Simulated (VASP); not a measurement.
# Al in VASP: notebook

The runs below take Al through relaxation of the atoms, single point, with PBE+D3(BJ).

Program: VASP 6.6.1. These are calculated values, not measurements. Logs are shortened: lines on timing, memory, paths and dates and some standing lists are left out, and cuts for length are marked.

### 1 The cell of the first run

The cell holds a slab with vacuum, 25 atoms: a = 5.632 Å, b = 7.965 Å, c = 26.041 Å, α = 90.00°, β = 90.00°, γ = 90.00°.

### 2 Relaxation of the atoms, PBE+D3(BJ)

Input file INCAR:

```
SYSTEM = Al
PREC = Accurate
ENCUT = 520
EDIFF = 1E-6
ISMEAR = 0
SIGMA = 0.1
LREAL = Auto
LASPH = .TRUE.
NELM = 80
ALGO = Normal
ISIF = 2
LWAVE = .FALSE.
LCHARG = .FALSE.
LDIPOL = .TRUE.
IDIPOL = 3
DIPOL = 0.5 0.5 0.470
GGA = PE
IVDW = 12
IBRION = 2
NSW = 90
EDIFFG = -0.02
KPAR = 4
```

Input file KPOINTS:

```
Automatic mesh
0
G
  5 4 1
  0 0 0
```

Input file POSCAR:

```
Al
1.0
    5.6324246406      0.0000000000      0.0000000000
    0.0000000000      7.9654513158      0.0000000000
    0.0000000000      0.0000000000     26.0405308008
Al
25
Selective dynamics
Direct
    0.2500000000      0.2500000000      0.3264142373  F F F
    0.2500000000      0.7500000000      0.3264142373  F F F
    0.7500000000      0.2500000000      0.3264142373  F F F
    0.7500000000      0.7500000000      0.3264142373  F F F
    0.5000000000      0.5000000000      0.3804878724  F F F
    0.5000000000      0.0000000000      0.3804878724  F F F
    0.0000000000      0.5000000000      0.3804878724  F F F
    0.0000000000      0.0000000000      0.3804878724  F F F
    0.7500000000      0.7500000000      0.4345615075  F F F
    0.7500000000      0.2500000000      0.4345615075  F F F
    0.2500000000      0.7500000000      0.4345615075  F F F
    0.2500000000      0.2500000000      0.4345615075  F F F
    0.0000000000      0.0000000000      0.4891298101  T T T
    0.0000000000      0.5000000000      0.4891298101  T T T
    0.5000000000      0.0000000000      0.4891298101  T T T
    0.5000000000      0.5000000000      0.4891298101  T T T
    0.2500000000      0.2500000000      0.5457253398  T T T
    0.2500000000      0.7500000000      0.5457253398  T T T
    0.7500000000      0.2500000000      0.5457253398  T T T
    0.7500000000      0.7500000000      0.5457253398  T T T
    0.5000000000      0.5000000000      0.5967133376  T T T
    0.5000000000      0.0000000000      0.5967133376  T T T
    0.0000000000      0.5000000000      0.5967133376  T T T
    0.0000000000      0.0000000000      0.5967133376  T T T
    0.7500866806      1.2500889791      0.6486437055  T T T
```

Potentials or basis: VASP PAW PBE potentials, release 64 (Al).

Launch:

```
> cat potpaw_PBE.64/Al/POTCAR > POTCAR
> mpirun -np 4 vasp_std > vasp.out
```

OUTCAR:

```text
SYSTEM = Al
   PREC = Accurate
   ENCUT = 520
   EDIFF = 1E-6
   ISMEAR = 0
   LREAL = Auto
   LASPH = .TRUE.
   NELM = 80
   ISIF = 2
   GGA = PE
   IVDW = 12
   IBRION = 2
   NSW = 90
   EDIFFG = -0.02
 IVDW          = 12

 ion  position               nearest neighbor table
   1  0.250  0.250  0.326-   3 2.82   3 2.82   6 2.82   7 2.82   8 2.82   5 2.82  12 2.82
   2  0.250  0.750  0.326-   4 2.82   4 2.82   6 2.82   7 2.82   8 2.82   5 2.82  11 2.82
   3  0.750  0.250  0.326-   1 2.82   1 2.82   6 2.82   7 2.82   8 2.82   5 2.82  10 2.82
   4  0.750  0.750  0.326-   2 2.82   2 2.82   6 2.82   7 2.82   8 2.82   5 2.82   9 2.82
   5  0.500  0.500  0.380-   7 2.82   7 2.82  10 2.82  11 2.82  12 2.82   9 2.82   3 2.82   4 2.82
                             1 2.82   2 2.82  16 2.83
   6  0.500  0.000  0.380-   8 2.82   8 2.82  10 2.82  11 2.82  12 2.82   9 2.82   3 2.82   4 2.82
                             1 2.82   2 2.82  15 2.83
   7  0.000  0.500  0.380-   5 2.82   5 2.82  10 2.82  11 2.82  12 2.82   9 2.82   3 2.82   4 2.82
                             1 2.82   2 2.82  14 2.83
   8  0.000  0.000  0.380-   6 2.82   6 2.82  10 2.82  11 2.82  12 2.82   9 2.82   3 2.82   4 2.82
                             1 2.82   2 2.82  13 2.83
   9  0.750  0.750  0.435-  11 2.82  11 2.82   7 2.82   8 2.82   5 2.82   6 2.82   4 2.82  14 2.82
                            15 2.82  16 2.82  13 2.82  20 2.89
  10  0.750  0.250  0.435-  12 2.82  12 2.82   7 2.82   8 2.82   5 2.82   6 2.82   3 2.82  14 2.82
                            15 2.82  16 2.82  13 2.82  19 2.89
  11  0.250  0.750  0.435-   9 2.82   9 2.82   7 2.82   8 2.82   5 2.82   6 2.82   2 2.82  14 2.82
[... 23 lines left out ...]
  23  0.000  0.500  0.597-  17 2.78  18 2.78  19 2.78  20 2.78  25 2.79  14 2.80  21 2.82  21 2.82

  24  0.000  0.000  0.597-  17 2.78  18 2.78  19 2.78  20 2.78  25 2.79  13 2.80  22 2.82  22 2.82

  25  0.750  0.250  0.649-  19 2.68  23 2.79  21 2.79  24 2.79  22 2.79

  LATTYP: Found a simple orthorhombic cell.
 ALAT       =     5.6324246406
 B/A-ratio  =     1.4142135624
 C/A-ratio  =     4.6233252041

  Lattice vectors:

 A1 = (   5.6324246406,   0.0000000000,   0.0000000000)
 A2 = (   0.0000000000,   7.9654513158,   0.0000000000)
 A3 = (   0.0000000000,   0.0000000000,  26.0405308008)

Analysis of symmetry for initial positions (statically):
=====================================================================
 Subroutine PRICEL returns:
 Original cell was already a primitive cell.

 Routine SETGRP: Setting up the symmetry group for a
 simple orthorhombic supercell.

 Subroutine GETGRP returns: Found  1 space group operations
 (whereof  1 operations were pure point group operations)
 out of a pool of  8 trial point group operations.

The static configuration has the point symmetry C_1 .

Analysis of symmetry for dynamics (positions and initial velocities):
=====================================================================
 Subroutine PRICEL returns:
 Original cell was already a primitive cell.

 Routine SETGRP: Setting up the symmetry group for a
 simple orthorhombic supercell.

 Subroutine GETGRP returns: Found  1 space group operations
 (whereof  1 operations were pure point group operations)
 out of a pool of  8 trial point group operations.

The dynamic configuration has the point symmetry C_1 .

Analysis of constrained symmetry for selective dynamics:
=====================================================================
 Subroutine PRICEL returns:
 Original cell was already a primitive cell.

 Routine SETGRP: Setting up the symmetry group for a
 simple orthorhombic supercell.

 Subroutine GETGRP returns: Found  1 space group operations
 (whereof  1 operations were pure point group operations)
 out of a pool of  8 trial point group operations.

The constrained configuration has the point symmetry C_1 .

 Subroutine INISYM returns: Found  1 space group operations
 (whereof  1 operations are pure point group operations),
 and found     1 'primitive' translations

----------------------------------------------------------------------------------------

                                     Primitive cell

  volume of cell :    1168.3033

  direct lattice vectors                    reciprocal lattice vectors
[... 82 lines left out ...]

 Subroutine IBZKPT returns following result:
 ===========================================

 Found     11 irreducible k-points:

 Following reciprocal coordinates:
            Coordinates               Weight
  0.000000  0.000000  0.000000      1.000000
  0.200000  0.000000  0.000000      2.000000
  0.400000  0.000000  0.000000      2.000000
  0.000000  0.250000  0.000000      2.000000
  0.200000  0.250000  0.000000      2.000000
  0.200000 -0.250000  0.000000      2.000000
  0.400000  0.250000  0.000000      2.000000
  0.400000 -0.250000  0.000000      2.000000
  0.000000  0.500000  0.000000      1.000000
  0.200000  0.500000  0.000000      2.000000
  0.400000  0.500000  0.000000      2.000000
   k-points           NKPTS =     11   k-points in BZ     NKDIM =     11   number of bands    NBANDS=     50
   number of dos      NEDOS =    301   number of ions     NIONS =     25
   total plane-waves  NPLWV = 493920
   dimension x,y,z NGX =    42 NGY =   60 NGZ =  196
   dimension x,y,z NGXF=    84 NGYF=  120 NGZF=  392
   ions per type =              25
   NGX,Y,Z   is equivalent  to a cutoff of  12.40, 12.52, 12.51 a.u.
   NGXF,Y,Z  is equivalent  to a cutoff of  24.79, 25.05, 25.03 a.u.
 SYSTEM =  Al
   PREC   = accura    normal or accurate (medium, high low for compatibility)
   ISTART =      0    job   : 0-new  1-cont  2-samecut
   ICHARG =      2    charge: 1-file 2-atom 10-const
   ISPIN  =      1    spin polarized calculation?
   LNONCOLLINEAR =      F non collinear calculations
   LSORBIT =      F    spin-orbit coupling
   LASPH  =      T    aspherical Exc in radial PAW
   ENCUT  =  520.0 eV  38.22 Ry    6.18 a.u.  10.47 14.81 48.42*2*pi/ulx,y,z
   NELM   =     80;   NELMIN=  2; NELMDL= -5     # of ELM steps
   EDIFF  = 0.1E-05   stopping-criterion for ELM
   LREAL  =      T    real-space projection
   EDIFFG = -.2E-01   stopping-criterion for IOM
   NSW    =     90    number of steps for IOM
   IBRION =      2    ionic relax: 0-MD 1-quasi-New 2-CG
   NFREE  =      1    steps in history (QN), initial steepest desc. (CG)
   ISIF   =      2    stress and relaxation
   ISYM   =      2    0-nonsym 1-usesym 2-fastsym
   POTIM  = 0.5000    time-step for ionic-motion
   TEBEG  =    0.0;   TEEND  =   0.0 temperature during run
   PSTRESS=    0.0 pullay stress
   NELECT =      75.0000    total number of electrons
   NUPDOWN=      -1.0000    fix difference up-down
   EMIN   =  10.00;   EMAX   =-10.00  energy-range for DOS
   EFERMI =   0.00;   METHOD = LEGACY
   ISMEAR =     0;   SIGMA  =   0.10  broadening in eV -4-tet -1-fermi 0-gaus
   EFERMI_NEDOS =   21; number of points for ismear=-14 and -15
   IALGO  =     38    algorithm
   IMIX   =      4    mixing-type and parameters
     AMIX     =   0.40;   BMIX     =  1.00
     AMIX_MAG =   1.60;   BMIX_MAG =  1.00
  volume/ion in A,a.u.               =      46.73       315.36
  Fermi-wavevector in a.u.,A,eV,Ry     =   0.655506  1.238727  5.846263  0.429688
  Thomas-Fermi vector in A             =   1.726403
   LORBIT       =      0    0 simple, 1 ext, 2 COOP (PROOUT), +10 PAW based schemes
   GGA     = PE    functional components
   LHFCALC =     F    Hartree Fock is set to
   AEXX    =    0.0000 exact exchange contribution
   IVDW    =    12    specifies the selected vdW correction
   LEPSILON=     F    determine dielectric tensor
   LRPA    =     F    only Hartree local field effects (RPA)
 conjugate gradient relaxation of ions
 non-spin polarized calculation
 Gauss-broadening in eV      SIGMA  =   0.10
  energy-cutoff  :      520.00
  volume of cell :     1168.30
 maximum number of plane-waves:     31505
 NGX is ok and might be reduce to    42

 dipolmoment           0.000000      0.000000     -0.030937 electrons x Angstroem

--------------------------------------- Ionic step        1  -------------------------------------------

 number of electron      75.0000001 magnetization

 Free energy of the ion-electron system (eV)
  ---------------------------------------------------
  ext. energy  EPLUGINS =         0.00000000
  ---------------------------------------------------
  free energy    TOTEN  =       -87.55012772 eV

  energy without entropy =      -87.47305729  energy(sigma->0) =      -87.51159251

------------------------ aborting loop because EDIFF is reached ----------------------------------------

 Edisp (eV)   -6.37066

 E8    (eV) :    -2.9538
[... 174 lines left out ...]
  FREE ENERGIE OF THE ION-ELECTRON SYSTEM (eV)
  ---------------------------------------------------
  free  energy   TOTEN  =       -93.9916276763 eV

  energy  without entropy=      -93.9156516894  energy(sigma->0) =      -93.95363968

 vacuum level on the upper side and lower side of the slab       (xc-potential included)         0.037        -0.066

[... ionic steps 4 to 10 ...]

--------------------------------------- Ionic step       11  -------------------------------------------

 number of electron      75.0000001 magnetization

------------------------ aborting loop because EDIFF is reached ----------------------------------------
[... 121 lines left out ...]
--------------------------------------- Ionic step       13  -------------------------------------------

 number of electron      75.0000000 magnetization

 dipolmoment           0.000000      0.000000      0.025490 electrons x Angstroem

 Free energy of the ion-electron system (eV)
  ---------------------------------------------------
  ext. energy  EPLUGINS =         0.00000000
  ---------------------------------------------------
  free energy    TOTEN  =       -87.71673076 eV

  energy without entropy =      -87.64443205  energy(sigma->0) =      -87.68058141

 E-fermi :   0.2384     XC(G=0):  -4.3791

 val. band max:        0.2163326861   @ k =   0.0000   0.5000   0.0000
 cond. band min:       0.2451555715   @ k =   0.4000  -0.2500   0.0000
 fundamental gap:      0.0288228854
 Fermi energy:         0.2384485555

 k-point     1 :       0.0000    0.0000    0.0000
  band No.  band energies     occupation
      1     -10.7069      2.00000
      2      -9.5449      2.00000
      3      -8.4047      2.00000
      4      -8.4030      2.00000
      5      -7.7428      2.00000
      6      -7.2484      2.00000
[... 561 lines left out ...]
     48       2.2088      0.00000
     49       2.2238      0.00000
 [bands above 49 left out]

------------------------ aborting loop because EDIFF is reached ----------------------------------------

 vacuum level on the upper side and lower side of the slab       (xc-potential included)        -0.067        -0.153

 Edisp (eV)   -6.31850

 E8    (eV) :    -2.9281

  FORCE on cell =-STRESS in cart. coord.  units (eV):
  Direction    XX          YY          ZZ          XY          YZ          ZX
  --------------------------------------------------------------------------------------
  -------------------------------------------------------------------------------------
  Total      -6.59523    -8.73419     0.77456     0.00034    -0.00143    -0.00055
  in kB      -9.04451   -11.97781     1.06221     0.00047    -0.00197    -0.00075
  external pressure =       -6.65 kB  Pullay stress =        0.00 kB
[... 40 lines left out ...]
  FREE ENERGIE OF THE ION-ELECTRON SYSTEM (eV)
  ---------------------------------------------------
  free  energy   TOTEN  =       -94.0352342291 eV

  energy  without entropy=      -93.9629355270  energy(sigma->0) =      -93.99908488

 reached required accuracy - stopping structural energy minimisation

 vacuum level on the upper side and lower side of the slab         4.262         4.171
```

It took 21 min on 4 MPI ranks of Intel Xeon 6975P-C (Granite Rapids), shared host; peak memory 1.3 GiB.

Results:

```
Free energy                : -94.0352 eV
Energy gained by relaxing  : 4.6 meV/atom
Ionic steps                : 13
Band gap on the k mesh     : zero (an odd number of electrons rules out a gap without spin polarisation)
Dispersion energy per atom : -0.253 eV
```

Step by step:
```tsv
step	energy change (eV)	largest force on free atoms (eV/Å)	pressure (GPa)
1	0.0000	0.6646	-0.46
2	-0.0325	0.4451	-0.48
3	-0.0708	0.2277	-0.54
4	-0.0840	0.1448	-0.55
5	-0.0939	0.1360	-0.55
6	-0.1006	0.1051	-0.56
7	-0.1061	0.0894	-0.57
8	-0.1089	0.0711	-0.59
9	-0.1108	0.0747	-0.62
10	-0.1124	0.0618	-0.63
11	-0.1138	0.0334	-0.67
12	-0.1139	0.0318	-0.67
13	-0.1145	0.0177	-0.67
```

Final structure:
```yaml
crystal:
  lattice:
    - [5.63242, 0.00000, 0.00000]
    - [0.00000, 7.96545, 0.00000]
    - [0.00000, 0.00000, 26.04053]
  atoms:
    - { symbol: Al, position: [0.25000, 0.25000, 0.32641] }
    - { symbol: Al, position: [0.25000, 0.75000, 0.32641] }
    - { symbol: Al, position: [0.75000, 0.25000, 0.32641] }
    - { symbol: Al, position: [0.75000, 0.75000, 0.32641] }
    - { symbol: Al, position: [0.50000, 0.50000, 0.38049] }
    - { symbol: Al, position: [0.50000, 0.00000, 0.38049] }
    - { symbol: Al, position: [0.00000, 0.50000, 0.38049] }
    - { symbol: Al, position: [0.00000, 0.00000, 0.38049] }
    - { symbol: Al, position: [0.75000, 0.75000, 0.43456] }
    - { symbol: Al, position: [0.75000, 0.25000, 0.43456] }
    - { symbol: Al, position: [0.25000, 0.75000, 0.43456] }
    - { symbol: Al, position: [0.25000, 0.25000, 0.43456] }
    - { symbol: Al, position: [0.99857, 0.99441, 0.49052] }
    - { symbol: Al, position: [0.99858, 0.50560, 0.49052] }
    - { symbol: Al, position: [0.50144, 0.99440, 0.49052] }
    - { symbol: Al, position: [0.50144, 0.50560, 0.49052] }
    - { symbol: Al, position: [0.25002, 0.25000, 0.54411] }
    - { symbol: Al, position: [0.24999, 0.75002, 0.55012] }
    - { symbol: Al, position: [0.75001, 0.25000, 0.54181] }
    - { symbol: Al, position: [0.75001, 0.74999, 0.55341] }
    - { symbol: Al, position: [0.49765, 0.49224, 0.60085] }
    - { symbol: Al, position: [0.49770, 0.00779, 0.60086] }
    - { symbol: Al, position: [0.00233, 0.49222, 0.60085] }
    - { symbol: Al, position: [0.00232, 0.00780, 0.60086] }
    - { symbol: Al, position: [0.74999, 0.25002, 0.64877] }
```

(Part 1 of 2 ends here.)

The gap in the log of VASP goes by the Fermi energy; the results here count the filled bands.